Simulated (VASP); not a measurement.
# Cs in VASP: single point with PBE

Aim: the single point of Cs with PBE.

All numbers are computed with VASP 6.6.1; they aren't measurements. Logs are shortened: lines on timing, memory, paths and dates and some standing lists are left out, and cuts for length are marked.

## Step 1: The cell of the first run

The cell holds a slab with vacuum, 5 atoms: a = 8.704 Å, b = 8.704 Å, c = 27.106 Å, α = 90.00°, β = 90.00°, γ = 120.00°.

## Step 2: Single point, PBE

File INCAR:

```
SYSTEM = Cs
  PREC = Accurate
  ENCUT = 520
  EDIFF = 1E-6
  ISMEAR = -1
  SIGMA = 0.08
  LREAL = .False.
  LASPH = .True.
  NELM = 60
  ALGO = Normal
  ISIF = 2
  LWAVE = .False.
  LCHARG = .True.
  LDIPOL = .True.
  IDIPOL = 3
  DIPOL = 0.5 0.5 0.500
  GGA = PE
  LELF = .True.
  LVHAR = .True.
  LVACPOTAV = .True.
  NBANDS = 30
```

File KPOINTS:

```
Automatic mesh
0
Gamma
  6 6 1
  0 0 0
```

File POSCAR:

```
Cs
1.0
    8.7035116222      0.0000000000      0.0000000000
   -4.3517558111      7.5374621670      0.0000000000
    0.0000000000      0.0000000000     27.1064000000
Cs
5
Direct
    0.8333333333      0.1666666667      0.3752608918
    0.1666666667      0.8333333333      0.4324227548
    0.5000000000      0.5000000000      0.4999999836
    0.8333333333      0.1666666667      0.5675774469
    0.1666666667      0.8333333333      0.6247389229
```

Potentials or basis: VASP PAW PBE potentials, release 64 (Cs_sv).

Started as:

```console
$ cat potpaw_PBE.64/Cs_sv/POTCAR > POTCAR
$ mpirun -np 1 vasp_std > vasp.out
```

OUTCAR:

```text
SYSTEM = Cs
   PREC = Accurate
   ENCUT = 520
   EDIFF = 1E-6
   ISMEAR = -1
   LREAL = .False.
   LASPH = .True.
   NELM = 60
   ISIF = 2
   GGA = PE

 ion  position               nearest neighbor table
   1  0.833  0.167  0.375-
   2  0.167  0.833  0.432-
   3  0.500  0.500  0.500-
   4  0.833  0.167  0.568-
   5  0.167  0.833  0.625-

  LATTYP: Found a hexagonal cell.
 ALAT       =     8.7035116222
 C/A-ratio  =     3.1144210724

  Lattice vectors:

 A1 = (   8.7035116222,   0.0000000000,   0.0000000000)
 A2 = (  -4.3517558111,   7.5374621670,   0.0000000000)
 A3 = (   0.0000000000,   0.0000000000,  27.1064000000)

Analysis of symmetry for initial positions (statically):
=====================================================================
 Subroutine PRICEL returns:
 Original cell was already a primitive cell.

 Routine SETGRP: Setting up the symmetry group for a
 hexagonal supercell.

 Subroutine GETGRP returns: Found 12 space group operations
 (whereof  4 operations were pure point group operations)
 out of a pool of 24 trial point group operations.

The static configuration has the point symmetry C_2h.
 The point group associated with its full space group is D_3d.

Analysis of symmetry for dynamics (positions and initial velocities):
=====================================================================
 Subroutine PRICEL returns:
 Original cell was already a primitive cell.

 Routine SETGRP: Setting up the symmetry group for a
 hexagonal supercell.

 Subroutine GETGRP returns: Found 12 space group operations
 (whereof  4 operations were pure point group operations)
 out of a pool of 24 trial point group operations.

The dynamic configuration has the point symmetry C_2h.
 The point group associated with its full space group is D_3d.

 Subroutine INISYM returns: Found 12 space group operations
 (whereof  4 operations are pure point group operations),
 and found     1 'primitive' translations

----------------------------------------------------------------------------------------

                                     Primitive cell

  volume of cell :    1778.2446

  direct lattice vectors                    reciprocal lattice vectors
     8.703511622  0.000000000  0.000000000     0.114896153  0.066335325  0.000000000
    -4.351755811  7.537462167  0.000000000     0.000000000  0.132670649  0.000000000
     0.000000000  0.000000000 27.106400000     0.000000000  0.000000000  0.036891657
[... 77 lines left out ...]
   NFREE  =      0    steps in history (QN), initial steepest desc. (CG)
   ISIF   =      2    stress and relaxation
   ISYM   =      2    0-nonsym 1-usesym 2-fastsym
   POTIM  = 0.5000    time-step for ionic-motion
   TEBEG  =    0.0;   TEEND  =   0.0 temperature during run
   PSTRESS=    0.0 pullay stress
   NELECT =      45.0000    total number of electrons
   NUPDOWN=      -1.0000    fix difference up-down
   EMIN   =  10.00;   EMAX   =-10.00  energy-range for DOS
   EFERMI =   0.00;   METHOD = LEGACY
   ISMEAR =    -1;   SIGMA  =   0.08  broadening in eV -4-tet -1-fermi 0-gaus
   EFERMI_NEDOS =   21; number of points for ismear=-14 and -15
   IALGO  =     38    algorithm
   IMIX   =      4    mixing-type and parameters
     AMIX     =   0.40;   BMIX     =  1.00
     AMIX_MAG =   1.60;   BMIX_MAG =  1.00
  volume/ion in A,a.u.               =     355.65      2400.04
  Fermi-wavevector in a.u.,A,eV,Ry     =   0.480635  0.908268  3.143079  0.231010
  Thomas-Fermi vector in A             =   1.478296
   LORBIT       =      0    0 simple, 1 ext, 2 COOP (PROOUT), +10 PAW based schemes
   GGA     = PE    functional components
   LHFCALC =     F    Hartree Fock is set to
   AEXX    =    0.0000 exact exchange contribution
   IVDW    =     0    specifies the selected vdW correction
   LEPSILON=     F    determine dielectric tensor
   LRPA    =     F    only Hartree local field effects (RPA)
 non-spin polarized calculation
  energy-cutoff  :      520.00
  volume of cell :     1778.24
 maximum number of plane-waves:     47924
 NGX is ok and might be reduce to    70

 dipolmoment           0.000000      0.000000      0.000000 electrons x Angstroem

 number of electron      44.9999998 magnetization

 dipolmoment           0.000000      0.000000     -0.000000 electrons x Angstroem

 Free energy of the ion-electron system (eV)
  ---------------------------------------------------
  ext. energy  EPLUGINS =         0.00000000
  ---------------------------------------------------
  free energy    TOTEN  =        -3.67123886 eV

  energy without entropy =       -3.54941069  energy(sigma->0) =       -3.61032478

 E-fermi :  -1.1747     XC(G=0):  -2.2936

 val. band max:       -1.2114721230   @ k =   0.5000   0.0000   0.0000
 cond. band min:      -1.0522471049   @ k =   0.3333   0.1667   0.0000
 fundamental gap:      0.1592250180
 Fermi energy:        -1.1747408127

 k-point     1 :       0.0000    0.0000    0.0000
  band No.  band energies     occupation
      1     -25.3710      2.00000
      2     -25.3709      2.00000
      3     -25.1511      2.00000
      4     -25.1506      2.00000
      5     -25.0924      2.00000
      6     -12.1818      2.00000
[... 220 lines left out ...]
     29      -0.1075      0.00000
     30       0.2281      0.00000

------------------------ aborting loop because EDIFF is reached ----------------------------------------

  FORCE on cell =-STRESS in cart. coord.  units (eV):
  Direction    XX          YY          ZZ          XY          YZ          ZX
  --------------------------------------------------------------------------------------
  -------------------------------------------------------------------------------------
  Total       -0.2962355     -0.2962355     -0.0233973      0.0000000      0.0000000      0.0000000
  in kB       -0.2669047     -0.2669047     -0.0210807      0.0000000      0.0000000      0.0000000
  external PRESSURE =      -0.1849634 kB  Pullay stress =       0.0000000 kB

 VOLUME and BASIS-vectors are now :
 -----------------------------------------------------------------------------
  energy-cutoff  :      520.00
  volume of cell :     1778.24
      direct lattice vectors                 reciprocal lattice vectors
     8.703511622  0.000000000  0.000000000     0.114896153  0.066335325  0.000000000
    -4.351755811  7.537462167  0.000000000     0.000000000  0.132670649  0.000000000
     0.000000000  0.000000000 27.106400000     0.000000000  0.000000000  0.036891657

 POSITION                                       TOTAL-FORCE (eV/Angst)
 -----------------------------------------------------------------------------------
      6.52763      1.25624     10.17197         0.000000      0.000000     -0.000429
     -2.17588      6.28122     11.72142         0.000000     -0.000000     -0.000089
      2.17588      3.76873     13.55320         0.000000     -0.000000      0.000000
      6.52763      1.25624     15.38498        -0.000000     -0.000000      0.000089
     -2.17588      6.28122     16.93442        -0.000000     -0.000000      0.000429
 -----------------------------------------------------------------------------------
    total drift:                               -0.000001      0.000001     -0.000143

  FREE ENERGIE OF THE ION-ELECTRON SYSTEM (eV)
  ---------------------------------------------------
  free  energy   TOTEN  =        -3.6712388607 eV

  energy  without entropy=       -3.5494106903  energy(sigma->0) =       -3.61032478

 vacuum level on the upper side and lower side of the slab         0.842         0.842
```

OSZICAR:

```text
N       E                     dE             d eps       ncg     rms          rms(c)
DAV:   1     0.382934698656E+03    0.38293E+03   -0.12191E+04   532   0.910E+02
DAV:   2     0.950843288352E+02   -0.28785E+03   -0.28213E+03   640   0.159E+02
DAV:   3     0.124506075619E+01   -0.93839E+02   -0.93557E+02   492   0.854E+01
[... 15 lines left out ...]
DAV:  19    -0.367123300599E+01   -0.28220E-05   -0.31948E-07   418   0.117E-03    0.260E-04
DAV:  20    -0.367123508700E+01   -0.20810E-05   -0.94926E-08   366   0.720E-04    0.132E-04
DAV:  21    -0.367123699451E+01   -0.19075E-05   -0.38518E-08   336   0.414E-04    0.110E-04
DAV:  22    -0.367123844159E+01   -0.14471E-05   -0.15363E-10   330   0.393E-04    0.678E-05
DAV:  23    -0.367123886065E+01   -0.41906E-06    0.24948E-08   334   0.210E-04
   1 F= -.36712389E+01 E0= -.36103248E+01  d E =-.121828E+00
```

stdout:

```text
POSCAR found type information on POSCAR Cs
 POSCAR found :  1 types and       5 ions
 scaLAPACK will be used
 LDA part: xc-table for (Slater+PW92), standard interpolation
 POSCAR, INCAR and KPOINTS ok, starting setup
 FFT: planning ... GRIDC
 FFT: planning ... GRID_SOFT
 FFT: planning ... GRID
 WAVECAR not read
 entering main loop
 -----------------------------------------------------------------------------
|                                                                             |
|           W    W    AA    RRRRR   N    N  II  N    N   GGGG   !!!           |
|           W    W   A  A   R    R  NN   N  II  NN   N  G    G  !!!           |
|           W    W  A    A  R    R  N N  N  II  N N  N  G       !!!           |
|           W WW W  AAAAAA  RRRRR   N  N N  II  N  N N  G  GGG   !            |
|           WW  WW  A    A  R   R   N   NN  II  N   NN  G    G                |
|           W    W  A    A  R    R  N    N  II  N    N   GGGG   !!!           |
|                                                                             |
|     Did not find any points to average over, which means that no vacuum     |
|     field-free region was found. Please increase the size of  your cell     |
|     in the dimension of the dipole correction to obtain accurate            |
|     workfunction values.                                                    |
|                                                                             |
 -----------------------------------------------------------------------------
```

Run time: 19 min. Hardware: 1 thread of Intel Xeon Platinum 8375C at 2.90GHz (Ice Lake), shared host; peak memory 1.7 GiB.

Results:

- Free energy: -3.6712 eV
- Band gap on the k mesh: zero (an odd number of electrons rules out a gap without spin polarisation)

Levels at points of the mesh, in eV from the Fermi level:
```tsv
k point	band 21	band 22	band 23	band 24	band 25	band 26
(0.00, 0.00, 0.00)	-1.38	-0.56	0.43	0.73	0.73	1.01
(0.50, 0.00, 0.00)	-0.62	-0.52	-0.04	0.31	0.36	0.84
```

Caveat: spin-orbit coupling is left out, which moves the levels of the heavy elements.

The gap in the log of VASP goes by the Fermi energy; the results here count the filled bands.